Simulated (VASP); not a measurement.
# MoSeS (l.b) in VASP: single point with LDA

Aim: the single point of MoSeS (l.b) with LDA.

All numbers are computed with VASP 6.6.1; they aren't measurements. Logs are shortened: lines on timing, memory, paths and dates and some standing lists are left out, and cuts for length are marked.

## 1. The cell of the first run

The cell holds a slab with vacuum, 3 atoms: a = 3.154 Å, b = 3.154 Å, c = 24.340 Å, α = 90.00°, β = 90.00°, γ = 120.00°.

## 2. Single point, LDA

Contents of INCAR:

```
SYSTEM = MoSeS
PREC = Accurate
ENCUT = 400
EDIFF = 1E-6
ISMEAR = 0
SIGMA = 0.04
LREAL = .FALSE.
LASPH = .TRUE.
NELM = 120
ALGO = Normal
ISIF = 2
LWAVE = .FALSE.
LCHARG = .FALSE.
LDIPOL = .TRUE.
IDIPOL = 3
DIPOL = 0.5 0.5 0.625
NBANDS = 20
GGA_COMPAT = .FALSE.
NELMDL = -8
```

Contents of KPOINTS:

```
regular mesh
0
G
  12 12 1
  0 0 0
```

Contents of POSCAR:

```
MoSeS
1.0
    3.1535658050      0.0000000000      0.0000000000
   -1.5767829025      2.7310680997      0.0000000000
    0.0000000000      0.0000000000     24.3400000000
S Mo Se
1 1 1
Direct
    0.0000000000      0.0000000000      0.5593882577
    0.3333333333      0.6666666667      0.6222016668
    0.0000000000      0.0000000000      0.6921045012
```

Potentials or basis: VASP PAW LDA potentials, release 64 (S, Mo_sv, Se).

Started as:

```
> cat potpaw_LDA.64/S/POTCAR potpaw_LDA.64/Mo_sv/POTCAR potpaw_LDA.64/Se/POTCAR > POTCAR
> mpirun -np 1 vasp_std > vasp.out
```

OUTCAR:

```text
SYSTEM = MoSeS
   PREC = Accurate
   ENCUT = 400
   EDIFF = 1E-6
   ISMEAR = 0
   LREAL = .FALSE.
   LASPH = .TRUE.
   NELM = 120
   ISIF = 2
   NELMDL = -8

 ion  position               nearest neighbor table
   1  0.000  0.000  0.559-   2 2.38   2 2.38   2 2.38
   2  0.333  0.667  0.622-   1 2.38   1 2.38   1 2.38   3 2.49   3 2.49   3 2.49
   3  0.000  0.000  0.692-   2 2.49   2 2.49   2 2.49

  LATTYP: Found a hexagonal cell.
 ALAT       =     3.1535658050
 C/A-ratio  =     7.7182470591

  Lattice vectors:

 A1 = (   3.1535658050,   0.0000000000,   0.0000000000)
 A2 = (  -1.5767829025,   2.7310680997,   0.0000000000)
 A3 = (   0.0000000000,   0.0000000000,  24.3400000000)

Analysis of symmetry for initial positions (statically):
=====================================================================
 Subroutine PRICEL returns:
 Original cell was already a primitive cell.

 Routine SETGRP: Setting up the symmetry group for a
 hexagonal supercell.

 Subroutine GETGRP returns: Found  6 space group operations
 (whereof  6 operations were pure point group operations)
 out of a pool of 24 trial point group operations.

The static configuration has the point symmetry C_3v.

Analysis of symmetry for dynamics (positions and initial velocities):
=====================================================================
 Subroutine PRICEL returns:
 Original cell was already a primitive cell.

 Routine SETGRP: Setting up the symmetry group for a
 hexagonal supercell.

 Subroutine GETGRP returns: Found  6 space group operations
 (whereof  6 operations were pure point group operations)
 out of a pool of 24 trial point group operations.

The dynamic configuration has the point symmetry C_3v.

 Subroutine INISYM returns: Found  6 space group operations
 (whereof  6 operations are pure point group operations),
 and found     1 'primitive' translations

----------------------------------------------------------------------------------------

                                     Primitive cell

  volume of cell :     209.6308

  direct lattice vectors                    reciprocal lattice vectors
     3.153565805  0.000000000  0.000000000     0.317101358  0.183078555  0.000000000
    -1.576782902  2.731068100  0.000000000     0.000000000  0.366157109  0.000000000
     0.000000000  0.000000000 24.340000000     0.000000000  0.000000000  0.041084634

  length of vectors
     3.153565805  3.153565805 24.340000000     0.366157109  0.366157109  0.041084634

  position of ions in fractional coordinates (direct lattice)
     0.000000000  0.000000000  0.559388258
     0.333333333  0.666666667  0.622201667
     0.000000000  0.000000000  0.692104501

  ion indices of the primitive-cell ions
   primitive index   ion index
                 1           1
                 2           2
                 3           3

----------------------------------------------------------------------------------------

 KPOINTS: regular mesh

Automatic generation of k-mesh.
 Grid dimensions read from file:
 generate k-points for:   12   12    1

 Generating k-lattice:

  Cartesian coordinates                     Fractional coordinates (reciprocal lattice)
     0.026425113  0.015256546  0.000000000     0.083333333  0.000000000  0.000000000
     0.000000000  0.030513092  0.000000000     0.000000000  0.083333333  0.000000000
     0.000000000  0.000000000  0.041084634     0.000000000  0.000000000  1.000000000

  Length of vectors
     0.030513092  0.030513092  0.041084634

  Shift w.r.t. Gamma in fractional coordinates (k-lattice)
     0.000000000  0.000000000  0.000000000

 Subroutine IBZKPT returns following result:
 ===========================================

 Found     19 irreducible k-points:

 Following reciprocal coordinates:
            Coordinates               Weight
  0.000000  0.000000  0.000000      1.000000
  0.083333 -0.000000  0.000000      6.000000
  0.166667 -0.000000  0.000000      6.000000
  0.250000 -0.000000  0.000000      6.000000
  0.333333  0.000000  0.000000      6.000000
  0.416667  0.000000  0.000000      6.000000
[... 11 lines left out ...]
  0.333333  0.250000  0.000000     12.000000
  0.333333  0.333333  0.000000      2.000000
   k-points           NKPTS =     19   k-points in BZ     NKDIM =     19   number of bands    NBANDS=     20
   number of dos      NEDOS =    301   number of ions     NIONS =      3
   total plane-waves  NPLWV =  92160
   dimension x,y,z NGX =    24 NGY =   24 NGZ =  160
   dimension x,y,z NGXF=    48 NGYF=   48 NGZF=  320
   ions per type =               1   1   1
   NGX,Y,Z   is equivalent  to a cutoff of  12.65, 12.65, 10.93 a.u.
   NGXF,Y,Z  is equivalent  to a cutoff of  25.30, 25.30, 21.86 a.u.
 SYSTEM =  MoSeS
   PREC   = accura    normal or accurate (medium, high low for compatibility)
   ISTART =      0    job   : 0-new  1-cont  2-samecut
   ICHARG =      2    charge: 1-file 2-atom 10-const
   ISPIN  =      1    spin polarized calculation?
   LNONCOLLINEAR =      F non collinear calculations
   LSORBIT =      F    spin-orbit coupling
   LASPH  =      T    aspherical Exc in radial PAW
   ENCUT  =  400.0 eV  29.40 Ry    5.42 a.u.   5.14  5.14 39.69*2*pi/ulx,y,z
   NELM   =    120;   NELMIN=  2; NELMDL= -8     # of ELM steps
   EDIFF  = 0.1E-05   stopping-criterion for ELM
   LREAL  =      F    real-space projection
   EDIFFG = 0.1E-04   stopping-criterion for IOM
   NSW    =      0    number of steps for IOM
   IBRION =     -1    ionic relax: 0-MD 1-quasi-New 2-CG
   NFREE  =      0    steps in history (QN), initial steepest desc. (CG)
   ISIF   =      2    stress and relaxation
   ISYM   =      2    0-nonsym 1-usesym 2-fastsym
   POTIM  = 0.5000    time-step for ionic-motion
   TEBEG  =    0.0;   TEEND  =   0.0 temperature during run
   PSTRESS=    0.0 pullay stress
   NELECT =      26.0000    total number of electrons
   NUPDOWN=      -1.0000    fix difference up-down
   EMIN   =  10.00;   EMAX   =-10.00  energy-range for DOS
   EFERMI =   0.00;   METHOD = LEGACY
   ISMEAR =     0;   SIGMA  =   0.04  broadening in eV -4-tet -1-fermi 0-gaus
   EFERMI_NEDOS =   21; number of points for ismear=-14 and -15
   IALGO  =     38    algorithm
   IMIX   =      4    mixing-type and parameters
     AMIX     =   0.40;   BMIX     =  1.00
     AMIX_MAG =   1.60;   BMIX_MAG =  1.00
  volume/ion in A,a.u.               =      69.88       471.55
  Fermi-wavevector in a.u.,A,eV,Ry     =   0.816421  1.542812  9.068876  0.666544
  Thomas-Fermi vector in A             =   1.926686
   LORBIT       =      0    0 simple, 1 ext, 2 COOP (PROOUT), +10 PAW based schemes
   GGA     = CA    functional components
   LHFCALC =     F    Hartree Fock is set to
   AEXX    =    0.0000 exact exchange contribution
   IVDW    =     0    specifies the selected vdW correction
   LEPSILON=     F    determine dielectric tensor
   LRPA    =     F    only Hartree local field effects (RPA)
 non-spin polarized calculation
 Gauss-broadening in eV      SIGMA  =   0.04
  energy-cutoff  :      400.00
  volume of cell :      209.63
 maximum number of plane-waves:      3833
 NGX is ok and might be reduce to    24
   NGX = 11   NGY = 11   NGZ = 79

 dipolmoment           0.000000      0.000000      0.000014 electrons x Angstroem

 number of electron      26.0000007 magnetization

 dipolmoment           0.000000      0.000000     -0.033613 electrons x Angstroem

 Free energy of the ion-electron system (eV)
  ---------------------------------------------------
  ext. energy  EPLUGINS =         0.00000000
  ---------------------------------------------------
  free energy    TOTEN  =       -23.40381416 eV

  energy without entropy =      -23.40381416  energy(sigma->0) =      -23.40381416

 E-fermi :  -2.1625     XC(G=0):  -3.3609

 val. band max:       -2.5456787615   @ k =   0.3333   0.3333   0.0000
 cond. band min:      -0.8337963270   @ k =   0.1667   0.1667   0.0000
 fundamental gap:      1.7118824346
 Fermi energy:        -2.1624739173

 k-point     1 :       0.0000    0.0000    0.0000
  band No.  band energies     occupation
      1     -62.8906      2.00000
      2     -37.3128      2.00000
      3     -37.0030      2.00000
      4     -37.0030      2.00000
      5     -17.0738      2.00000
      6     -15.6428      2.00000
[... 12 lines left out ...]
     19       3.2105      0.00000
     20       3.3229      0.00000

 k-point     2 :       0.0833   -0.0000    0.0000
  band No.  band energies     occupation
      1     -62.8877      2.00000
      2     -37.3070      2.00000
      3     -37.0319      2.00000
      4     -37.0095      2.00000
      5     -16.9632      2.00000
      6     -15.5871      2.00000
[... 12 lines left out ...]
     19       3.3715      0.00000
     20       3.4820      0.00000

 k-point     3 :       0.1667   -0.0000    0.0000
  band No.  band energies     occupation
      1     -62.8796      2.00000
      2     -37.2908      2.00000
      3     -37.1105      2.00000
      4     -37.0273      2.00000
      5     -16.6461      2.00000
      6     -15.4283      2.00000
[... 12 lines left out ...]
     19       3.7771      0.00000
     20       3.9064      0.00000

 k-point     4 :       0.2500   -0.0000    0.0000
  band No.  band energies     occupation
      1     -62.8685      2.00000
      2     -37.2687      2.00000
      3     -37.2166      2.00000
      4     -37.0517      2.00000
      5     -16.1696      2.00000
      6     -15.1923      2.00000
[... 314 lines left out ...]
 k-point    18 :       0.3333    0.2500    0.0000
  band No.  band energies     occupation
      1     -62.8422      2.00000
      2     -37.3511      2.00000
      3     -37.2223      2.00000
      4     -37.2159      2.00000
      5     -14.7661      2.00000
      6     -14.4370      2.00000
[... 12 lines left out ...]
     19       5.4961      0.00000
     20       6.5058      0.00000

 k-point    19 :       0.3333    0.3333    0.0000
  band No.  band energies     occupation
      1     -62.8407      2.00000
      2     -37.3193      2.00000
      3     -37.2716      2.00000
      4     -37.2129      2.00000
      5     -14.6800      2.00000
      6     -14.3734      2.00000
[... 12 lines left out ...]
     19       4.6281      0.00000
     20       6.8484      0.00000

------------------------ aborting loop because EDIFF is reached ----------------------------------------

 vacuum level on the upper side and lower side of the slab       (xc-potential included)        -0.356         0.333

  FORCE on cell =-STRESS in cart. coord.  units (eV):
  Direction    XX          YY          ZZ          XY          YZ          ZX
  --------------------------------------------------------------------------------------
  -------------------------------------------------------------------------------------
  Total        0.8368605      0.8368605      0.0477958     -0.0000000      0.0000000     -0.0000000
  in kB        6.3960029      6.3960029      0.3652960     -0.0000000      0.0000000     -0.0000000
  external PRESSURE =       4.3857673 kB  Pullay stress =       0.0000000 kB

 VOLUME and BASIS-vectors are now :
 -----------------------------------------------------------------------------
  energy-cutoff  :      400.00
  volume of cell :      209.63
      direct lattice vectors                 reciprocal lattice vectors
     3.153565805  0.000000000  0.000000000     0.317101358  0.183078555  0.000000000
    -1.576782902  2.731068100  0.000000000     0.000000000  0.366157109  0.000000000
     0.000000000  0.000000000 24.340000000     0.000000000  0.000000000  0.041084634

 POSITION                                       TOTAL-FORCE (eV/Angst)
 -----------------------------------------------------------------------------------
      0.00000      0.00000     13.61551        -0.000000      0.000000     -0.015024
     -0.00000      1.82071     15.14439         0.000000     -0.000000     -0.055453
      0.00000      0.00000     16.84582        -0.000000      0.000000      0.070477
 -----------------------------------------------------------------------------------
    total drift:                                0.000001     -0.000000     -0.000258

  FREE ENERGIE OF THE ION-ELECTRON SYSTEM (eV)
  ---------------------------------------------------
  free  energy   TOTEN  =       -23.4038141614 eV

  energy  without entropy=      -23.4038141614  energy(sigma->0) =      -23.40381416

 vacuum level on the upper side and lower side of the slab         2.936         3.643
```

Run time: 63 s. Hardware: 1 thread of Intel Xeon Platinum 8488C (Sapphire Rapids), shared host; peak memory 0.25 GiB.

What came out:

```yaml
Free_energy: -23.4038 eV
Largest_force: 0.070 eV/Å
Band_gap_on_the_k_mesh: 1.71 eV, indirect (least direct gap 1.87 eV)
```

Forces in eV/Å, atoms in the order of the input:
```
S    0.000  0.000 -0.015
Mo   0.000  0.000 -0.055
Se   0.000  0.000  0.070
```
